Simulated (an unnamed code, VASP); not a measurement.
Two plane-wave programs on Si2W

```xyz
3
Lattice="-1.6262 1.6262 4.3698 1.6262 -1.6262 4.3698 1.6471 1.6471 -4.3698" Properties=species:S:1:pos:R:3 pbc="T T T"
Si    0.0669    0.0669    2.6205
Si    0.0669    0.0669    6.1190
W    -0.1337   -0.1337    0.0000
```

Alike in both runs: task single point; functional PBEsol; k mesh 16 × 16 × 16; occupations gaussian, width 0.1 eV; no spin polarisation.

```csv
,VASP,unnamed code
version,VASP 6.6.1,unnamed code
potentials or method,"VASP PAW PBE potentials, release 64 (Si, W_sv)","scalar-relativistic, plane waves, PAW"
plane-wave cutoff (eV),520,420
valence electrons in the cell,22,22
```

|  | VASP | unnamed code | unnamed code less VASP |
| --- | --- | --- | --- |
| gap on the k mesh at the Fermi level (eV) | none | none | - |
| pressure (GPa) | -19.8 | -19.9 | -0.17 |
| traceless stress, the component that is largest in VASP (GPa) | -17.54 | -17.57 | -0.026 |
| rms of the force components (eV/Å) | 1.204 | 1.200 | -0.0037 |

VASP's potentials were made for PBE, not for PBEsol. Atom by atom the forces differ by 0.004 eV/Å (rms over components). A gap of «none» marks a metal or a gap that the smearing closes.

Neither program's run includes spin-orbit coupling.
